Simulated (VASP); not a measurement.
# Mg7ZnO8 (an interface model) in VASP: single point with PBEsol

Aim: the single point of Mg7ZnO8 (an interface model) with PBEsol.

All numbers are computed with VASP 6.6.1; they aren't measurements. Logs are shortened: lines on timing, memory, paths and dates and some standing lists are left out, and cuts for length are marked.

### Step 1. The cell of the first run

The cell holds layers of an interface, 16 atoms: a = 3.230 Å, b = 3.230 Å, c = 20.721 Å, α = 90.00°, β = 90.00°, γ = 120.00°.

### Step 2. Single point, PBEsol

Contents of INCAR:

```
SYSTEM = Mg7ZnO8
PREC = Accurate
ENCUT = 520
EDIFF = 1E-6
ISMEAR = -1
SIGMA = 0.05
LREAL = .FALSE.
LASPH = .TRUE.
NELM = 120
ALGO = Normal
ISIF = 2
LWAVE = .FALSE.
LCHARG = .TRUE.
GGA = PS
LELF = .TRUE.
LVHAR = .TRUE.
NBANDS = 51
GGA_COMPAT = .FALSE.
```

Contents of KPOINTS:

```
regular mesh
0
G
  6 6 1
  0 0 0
```

Contents of POSCAR:

```
Mg7ZnO8
1.0
    3.2299238636      0.0000000000      0.0000000000
   -1.6149619318      2.7971961181      0.0000000000
    0.0000000000      0.0000000000     20.7214248276
Zn Mg O
1 7 8
Direct
    0.6666670000      0.3333330000      0.1206780000
    0.6666670000      0.3333330000      0.3687680000
    0.6666670000      0.3333330000      0.6187620000
    0.6666670000      0.3333330000      0.8687560000
    0.3333330000      0.6666670000      0.2436830000
    0.3333330000      0.6666670000      0.4937640000
    0.3333330000      0.6666670000      0.7437590000
    0.3333330000      0.6666670000      0.9939790000
    0.3333330000      0.6666670000      0.0898700000
    0.3333330000      0.6666670000      0.3393480000
    0.3333330000      0.6666670000      0.5893720000
    0.3333330000      0.6666670000      0.8393670000
    0.6666670000      0.3333330000      0.2159160000
    0.6666670000      0.3333330000      0.4643750000
    0.6666670000      0.3333330000      0.7143700000
    0.6666670000      0.3333330000      0.9643750000
```

Potentials or basis: VASP PAW PBE potentials, release 64 (Zn, Mg, O).

Command:

```console
$ cat potpaw_PBE.64/Zn/POTCAR potpaw_PBE.64/Mg/POTCAR potpaw_PBE.64/O/POTCAR > POTCAR
$ mpirun -np 1 vasp_std > vasp.out
```

OUTCAR:

```text
SYSTEM = Mg7ZnO8
   PREC = Accurate
   ENCUT = 520
   EDIFF = 1E-6
   ISMEAR = -1
   LREAL = .FALSE.
   LASPH = .TRUE.
   NELM = 120
   ISIF = 2
   GGA = PS

 ion  position               nearest neighbor table
   1  0.667  0.333  0.121-   9 1.97   9 1.97   9 1.97  13 1.97   5 3.16   5 3.16   5 3.16   8 3.22
                             8 3.22   8 3.22
   2  0.667  0.333  0.369-  10 1.96  10 1.96  10 1.96  14 1.98   6 3.19   6 3.19   6 3.19   5 3.19
                             5 3.19   5 3.19
   3  0.667  0.333  0.619-  11 1.96  11 1.96  11 1.96  15 1.98   7 3.19   7 3.19   7 3.19   6 3.19
                             6 3.19   6 3.19
   4  0.667  0.333  0.869-  12 1.96  12 1.96  12 1.96  16 1.98   7 3.19   7 3.19   7 3.19   8 3.20
                             8 3.20   8 3.20
   5  0.333  0.667  0.244-  13 1.95  13 1.95  13 1.95  10 1.98   1 3.16   1 3.16   1 3.16   2 3.19
                             2 3.19   2 3.19
   6  0.333  0.667  0.494-  14 1.96  14 1.96  14 1.96  11 1.98   2 3.19   2 3.19   2 3.19   3 3.19
                             3 3.19   3 3.19
   7  0.333  0.667  0.744-  15 1.96  15 1.96  15 1.96  12 1.98   3 3.19   4 3.19   4 3.19   3 3.19
                             4 3.19   3 3.19
   8  0.333  0.667  0.994-  16 1.96  16 1.96  16 1.96   9 1.99   4 3.20   4 3.20   4 3.20   1 3.22
                             1 3.22   1 3.22
   9  0.333  0.667  0.090-   1 1.97   1 1.97   1 1.97   8 1.99
  10  0.333  0.667  0.339-   2 1.96   2 1.96   2 1.96   5 1.98
  11  0.333  0.667  0.589-   3 1.96   3 1.96   3 1.96   6 1.98
  12  0.333  0.667  0.839-   4 1.96   4 1.96   4 1.96   7 1.98
  13  0.667  0.333  0.216-   5 1.95   5 1.95   5 1.95   1 1.97
  14  0.667  0.333  0.464-   6 1.96   6 1.96   6 1.96   2 1.98
  15  0.667  0.333  0.714-   7 1.96   7 1.96   7 1.96   3 1.98
  16  0.667  0.333  0.964-   8 1.96   8 1.96   8 1.96   4 1.98

  LATTYP: Found a hexagonal cell.
 ALAT       =     3.2299238636
 C/A-ratio  =     6.4154530270

  Lattice vectors:

 A1 = (   3.2299238636,   0.0000000000,   0.0000000000)
 A2 = (  -1.6149619318,   2.7971961181,   0.0000000000)
 A3 = (   0.0000000000,   0.0000000000,  20.7214248276)

Analysis of symmetry for initial positions (statically):
=====================================================================
 Subroutine PRICEL returns:
 Original cell was already a primitive cell.

 Routine SETGRP: Setting up the symmetry group for a
 hexagonal supercell.

 Subroutine GETGRP returns: Found  6 space group operations
 (whereof  6 operations were pure point group operations)
 out of a pool of 24 trial point group operations.

The static configuration has the point symmetry C_3v.

Analysis of symmetry for dynamics (positions and initial velocities):
=====================================================================
 Subroutine PRICEL returns:
 Original cell was already a primitive cell.

 Routine SETGRP: Setting up the symmetry group for a
 hexagonal supercell.

 Subroutine GETGRP returns: Found  6 space group operations
 (whereof  6 operations were pure point group operations)
 out of a pool of 24 trial point group operations.

The dynamic configuration has the point symmetry C_3v.

 Subroutine INISYM returns: Found  6 space group operations
 (whereof  6 operations are pure point group operations),
 and found     1 'primitive' translations

----------------------------------------------------------------------------------------

                                     Primitive cell

  volume of cell :     187.2125

  direct lattice vectors                    reciprocal lattice vectors
     3.229923864  0.000000000  0.000000000     0.309604821  0.178750427  0.000000000
    -1.614961932  2.797196118  0.000000000     0.000000000  0.357500854  0.000000000
     0.000000000  0.000000000 20.721424828     0.000000000  0.000000000  0.048259230

  length of vectors
     3.229923864  3.229923864 20.721424828     0.357500854  0.357500854  0.048259230

  position of ions in fractional coordinates (direct lattice)
     0.666667000  0.333333000  0.120678000
     0.666667000  0.333333000  0.368768000
     0.666667000  0.333333000  0.618762000
     0.666667000  0.333333000  0.868756000
     0.333333000  0.666667000  0.243683000
     0.333333000  0.666667000  0.493764000
[... 8 lines left out ...]
     0.666667000  0.333333000  0.714370000
     0.666667000  0.333333000  0.964375000

  ion indices of the primitive-cell ions
   primitive index   ion index
                 1           1
                 2           2
                 3           3
                 4           4
                 5           5
                 6           6
[... 8 lines left out ...]
                15          15
                16          16

----------------------------------------------------------------------------------------

 KPOINTS: regular mesh

Automatic generation of k-mesh.
 Grid dimensions read from file:
 generate k-points for:    6    6    1

 Generating k-lattice:

  Cartesian coordinates                     Fractional coordinates (reciprocal lattice)
     0.051600804  0.029791738  0.000000000     0.166666667  0.000000000  0.000000000
     0.000000000  0.059583476  0.000000000     0.000000000  0.166666667  0.000000000
     0.000000000  0.000000000  0.048259230     0.000000000  0.000000000  1.000000000

  Length of vectors
     0.059583476  0.059583476  0.048259230

  Shift w.r.t. Gamma in fractional coordinates (k-lattice)
     0.000000000  0.000000000  0.000000000

 Subroutine IBZKPT returns following result:
 ===========================================

 Found      7 irreducible k-points:

 Following reciprocal coordinates:
            Coordinates               Weight
  0.000000  0.000000  0.000000      1.000000
  0.166667 -0.000000  0.000000      6.000000
  0.333333 -0.000000  0.000000      6.000000
  0.500000 -0.000000  0.000000      3.000000
  0.166667  0.166667  0.000000      6.000000
  0.333333  0.166667  0.000000     12.000000
  0.333333  0.333333  0.000000      2.000000
   k-points           NKPTS =      7   k-points in BZ     NKDIM =      7   number of bands    NBANDS=     51
   number of dos      NEDOS =    301   number of ions     NIONS =     16
   total plane-waves  NPLWV =  92160
   dimension x,y,z NGX =    24 NGY =   24 NGZ =  160
   dimension x,y,z NGXF=    48 NGYF=   48 NGZF=  320
   ions per type =               1   7   8
   NGX,Y,Z   is equivalent  to a cutoff of  12.35, 12.35, 12.84 a.u.
   NGXF,Y,Z  is equivalent  to a cutoff of  24.71, 24.71, 25.67 a.u.
 SYSTEM =  Mg7ZnO8
   PREC   = accura    normal or accurate (medium, high low for compatibility)
   ISTART =      0    job   : 0-new  1-cont  2-samecut
   ICHARG =      2    charge: 1-file 2-atom 10-const
   ISPIN  =      1    spin polarized calculation?
   LNONCOLLINEAR =      F non collinear calculations
   LSORBIT =      F    spin-orbit coupling
   LASPH  =      T    aspherical Exc in radial PAW
   ENCUT  =  520.0 eV  38.22 Ry    6.18 a.u.   6.01  6.01 38.53*2*pi/ulx,y,z
   NELM   =    120;   NELMIN=  2; NELMDL= -5     # of ELM steps
   EDIFF  = 0.1E-05   stopping-criterion for ELM
   LREAL  =      F    real-space projection
   EDIFFG = 0.1E-04   stopping-criterion for IOM
   NSW    =      0    number of steps for IOM
   IBRION =     -1    ionic relax: 0-MD 1-quasi-New 2-CG
   NFREE  =      0    steps in history (QN), initial steepest desc. (CG)
   ISIF   =      2    stress and relaxation
   ISYM   =      2    0-nonsym 1-usesym 2-fastsym
   POTIM  = 0.5000    time-step for ionic-motion
   TEBEG  =    0.0;   TEEND  =   0.0 temperature during run
   PSTRESS=    0.0 pullay stress
   NELECT =      74.0000    total number of electrons
   NUPDOWN=      -1.0000    fix difference up-down
   EMIN   =  10.00;   EMAX   =-10.00  energy-range for DOS
   EFERMI =   0.00;   METHOD = LEGACY
   ISMEAR =    -1;   SIGMA  =   0.05  broadening in eV -4-tet -1-fermi 0-gaus
   EFERMI_NEDOS =   21; number of points for ismear=-14 and -15
   IALGO  =     38    algorithm
   IMIX   =      4    mixing-type and parameters
     AMIX     =   0.40;   BMIX     =  1.00
     AMIX_MAG =   1.60;   BMIX_MAG =  1.00
  volume/ion in A,a.u.               =      11.70        78.96
  Fermi-wavevector in a.u.,A,eV,Ry     =   1.201454  2.270419 19.639896  1.443492
  Thomas-Fermi vector in A             =   2.337262
   LORBIT       =      0    0 simple, 1 ext, 2 COOP (PROOUT), +10 PAW based schemes
   GGA     = PS    functional components
   LHFCALC =     F    Hartree Fock is set to
   AEXX    =    0.0000 exact exchange contribution
   IVDW    =     0    specifies the selected vdW correction
   LEPSILON=     F    determine dielectric tensor
   LRPA    =     F    only Hartree local field effects (RPA)
 non-spin polarized calculation
  energy-cutoff  :      520.00
  volume of cell :      187.21
 maximum number of plane-waves:      5130
   NGX = 13   NGY = 13   NGZ = 77

 number of electron      74.0000049 magnetization

 Free energy of the ion-electron system (eV)
  ---------------------------------------------------
  ext. energy  EPLUGINS =         0.00000000
  ---------------------------------------------------
  free energy    TOTEN  =       -95.57845035 eV

  energy without entropy =      -95.57845035  energy(sigma->0) =      -95.57845035

 E-fermi :   2.7769     XC(G=0): -10.1710

 val. band max:        1.6470701671   @ k =   0.0000   0.0000   0.0000
 cond. band min:       3.9244769497   @ k =   0.0000   0.0000   0.0000
 fundamental gap:      2.2774067825
 Fermi energy:         2.7769173514

 k-point     1 :       0.0000    0.0000    0.0000
  band No.  band energies     occupation
      1     -15.6936      2.00000
      2     -15.2702      2.00000
      3     -15.1971      2.00000
      4     -15.0509      2.00000
      5     -14.9394      2.00000
      6     -14.7551      2.00000
[... 41 lines left out ...]
     48      11.8074      0.00000
     49      13.4489      0.00000
[... 310 lines left out ...]
     48      10.6782      0.00000
     49      10.8073      0.00000
 [bands above 49 left out]

------------------------ aborting loop because EDIFF is reached ----------------------------------------

  FORCE on cell =-STRESS in cart. coord.  units (eV):
  Direction    XX          YY          ZZ          XY          YZ          ZX
  --------------------------------------------------------------------------------------
  -------------------------------------------------------------------------------------
  Total        3.8234755      3.8234755     -0.1417932      0.0000000      0.0000000      0.0000000
  in kB       32.7215654     32.7215654     -1.2134759      0.0000000      0.0000000      0.0000000
  external PRESSURE =      21.4098850 kB  Pullay stress =       0.0000000 kB

 VOLUME and BASIS-vectors are now :
 -----------------------------------------------------------------------------
  energy-cutoff  :      520.00
  volume of cell :      187.21
      direct lattice vectors                 reciprocal lattice vectors
     3.229923864  0.000000000  0.000000000     0.309604821  0.178750427  0.000000000
    -1.614961932  2.797196118  0.000000000     0.000000000  0.357500854  0.000000000
     0.000000000  0.000000000 20.721424828     0.000000000  0.000000000  0.048259230

 POSITION                                       TOTAL-FORCE (eV/Angst)
 -----------------------------------------------------------------------------------
      1.61496      0.93240      2.50062        -0.000000      0.000000     -0.006203
      1.61496      0.93240      7.64140        -0.000000     -0.000000      0.000382
      1.61496      0.93240     12.82163        -0.000000     -0.000000      0.001538
      1.61496      0.93240     18.00186        -0.000000     -0.000000      0.003323
     -0.00000      1.86480      5.04946        -0.000000     -0.000000      0.001042
     -0.00000      1.86480     10.23149        -0.000000     -0.000000      0.001730
[... 8 lines left out ...]
      1.61496      0.93240     14.80276        -0.000000      0.000000     -0.001704
      1.61496      0.93240     19.98322        -0.000000      0.000000     -0.003416
 -----------------------------------------------------------------------------------
    total drift:                               -0.000651      0.000375     -0.006157

  FREE ENERGIE OF THE ION-ELECTRON SYSTEM (eV)
  ---------------------------------------------------
  free  energy   TOTEN  =       -95.5784503483 eV

  energy  without entropy=      -95.5784503483  energy(sigma->0) =      -95.57845035
```

Run time: 93 s. Hardware: 1 thread of Intel Xeon 8481C, shared host; peak memory 0.31 GiB.

Results:

```
Free energy            : -95.5785 eV
Pressure               : 2.1 GPa
Largest force          : 0.068 eV/Å
Band gap on the k mesh : 2.28 eV
```

Forces in eV/Å, atoms in the order of the input:
```
Zn   0.000  0.000 -0.006
Mg   0.000  0.000  0.000
Mg   0.000  0.000  0.002
Mg   0.000  0.000  0.003
Mg   0.000  0.000  0.001
Mg   0.000  0.000  0.002
Mg   0.000  0.000  0.002
Mg   0.000  0.000  0.004
O    0.000  0.000 -0.065
O    0.000  0.000  0.001
O    0.000  0.000 -0.001
O    0.000  0.000 -0.003
O    0.000  0.000  0.068
O    0.000  0.000 -0.001
O    0.000  0.000 -0.002
O    0.000  0.000 -0.003
```

Caveat: the PAW data sets were made with another functional, which shifts forces and pressure a little.
